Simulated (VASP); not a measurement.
Here is a VASP 6.6.1 calculation.

INCAR

```
SYSTEM = BAs
PREC = Accurate
ENCUT = 420
EDIFF = 1E-6
ISMEAR = 0
SIGMA = 0.04
LREAL = .FALSE.
LASPH = .TRUE.
NELM = 120
ALGO = Normal
ISIF = 2
LWAVE = .FALSE.
LCHARG = .FALSE.
LDIPOL = .TRUE.
IDIPOL = 3
DIPOL = 0.5 0.5 0.648
GGA = PE
IVDW = 12
NBANDS = 11
GGA_COMPAT = .FALSE.
NELMDL = -8
```

The input KPOINTS:

```
Automatic mesh
0
G
  12 12 1
  0 0 0
```

The input POSCAR:

```
BAs
1.0
    3.3434424891      0.0000000000      0.0000000000
   -1.6717212445      2.8955061317      0.0000000000
    0.0000000000      0.0000000000     21.3200000000
B As
1 1
Direct
    0.0000000000      0.0000000000      0.6484598217
    0.3333333333      0.6666666667      0.6466656952
```

Potentials or basis: VASP PAW PBE potentials, release 64 (B, As).

Run with:

```bash
$ cat potpaw_PBE.64/B/POTCAR potpaw_PBE.64/As/POTCAR > POTCAR
$ mpirun -np 1 vasp_std > vasp.out
```

(1) What does it give for the largest force?

(2) Predict the dispersion energy per atom.

Answers

(1) 0.039 eV/Å.

(2) -0.134 eV.

Cost: the PBE+D3(BJ) single point behind this (2 atoms in its input) needed 87 s of wall time on one MPI rank of AMD EPYC 7R13. The host was shared, so the time is rough.
